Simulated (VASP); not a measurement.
Input of a VASP 6.6.1 run:

Contents of INCAR:

```
SYSTEM = MgSe
  ALGO = Normal
  EDIFF = 1E-6
  ENCUT = 600
  GGA = CA
  GGA_COMPAT = .False.
  ISIF = 2
  ISMEAR = 0
  LASPH = .True.
  LCHARG = .False.
  LREAL = .False.
  LWAVE = .False.
  NBANDS = 11
  NELM = 120
  PREC = Accurate
  SIGMA = 0.01
```

Contents of KPOINTS:

```
k-points
0
Gamma
  6 6 6
  0 0 0
```

The input POSCAR:

```
MgSe
1.0
    0.0139315018      2.9511943558      2.9137984244
    2.9511943558      0.0139315018      2.9137984244
    2.9651258576      2.9651258576      0.0000000000
Mg Se
1 1
Direct
    0.0009784777      0.0009784777     -0.0009784777
    0.2490215223      0.2490215223      0.2509784777
```

Potentials or basis: VASP PAW LDA potentials, release 64 (Mg, Se).

Launch:

```sh
$ cat potpaw_LDA.64/Mg/POTCAR potpaw_LDA.64/Se/POTCAR > POTCAR
$ mpirun -np 1 vasp_std > vasp.out
```

Question: Predict the pressure.

Answer: -0.3 GPa.

Question: What does it give for the band gap on the k mesh?

Answer: 2.53 eV.

Stress tensor (GPa, compression positive):
```
-0.36 -0.21  0.00
-0.21 -0.36  0.00
 0.00  0.00 -0.16
```

Timing: the LDA single point behind this (2 atoms in its input) needed 25 s of wall time on one MPI rank of Intel Xeon Platinum 8375C (Ice Lake). The host was shared with other jobs, which can slow a run.
